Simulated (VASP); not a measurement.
A run of VASP 6.6.1 is set up as follows.

INCAR

```
PREC = Accurate ; ENCUT = 520
EDIFF = 1E-6 ; ISMEAR = 0
SIGMA = 0.02 ; LREAL = F
LASPH = T ; NELM = 120
ALGO = Normal ; ISIF = 2
LWAVE = F ; LCHARG = F
LDIPOL = T ; IDIPOL = 3
DIPOL = 0.5 0.5 0.500 ; GGA = PE
NBANDS = 11 ; GGA_COMPAT = F
NELMDL = -8
```

File KPOINTS:

```
Automatic mesh
0
Gamma
  12 12 1
```

File POSCAR:

```
BN
1.0
    2.4690000000      0.0000000000      0.0000000000
   -1.2345000000      2.1382167219      0.0000000000
    0.0000000000      0.0000000000     28.0000000000
B N
1 1
Direct
    0.3333333333      0.6666666667      0.5153035714
    0.6666666667      0.3333333333      0.4846964286
```

Potentials or basis: VASP PAW PBE potentials, release 64 (B, N).

The run is started by

```sh
$ cat potpaw_PBE.64/B/POTCAR potpaw_PBE.64/N/POTCAR > POTCAR
$ mpirun -np 1 vasp_std > vasp.out
```

Problem. What does it give for the band gap on the k mesh?

Solution. Zero (bands 4 and 5 overlap by 0.82 eV).

Problem. What does it give for the largest force?

Solution. 8.660 eV/Å.

Forces in eV/Å, atoms in the order of the input:
```
B    0.000  0.000 -8.660
N    0.000  0.000  8.660
```

The PBE single point behind this (2 atoms in its input) took 1.7 min (wall time) on one MPI rank of Intel Xeon 8259CL. The host was shared, so the time is rough.
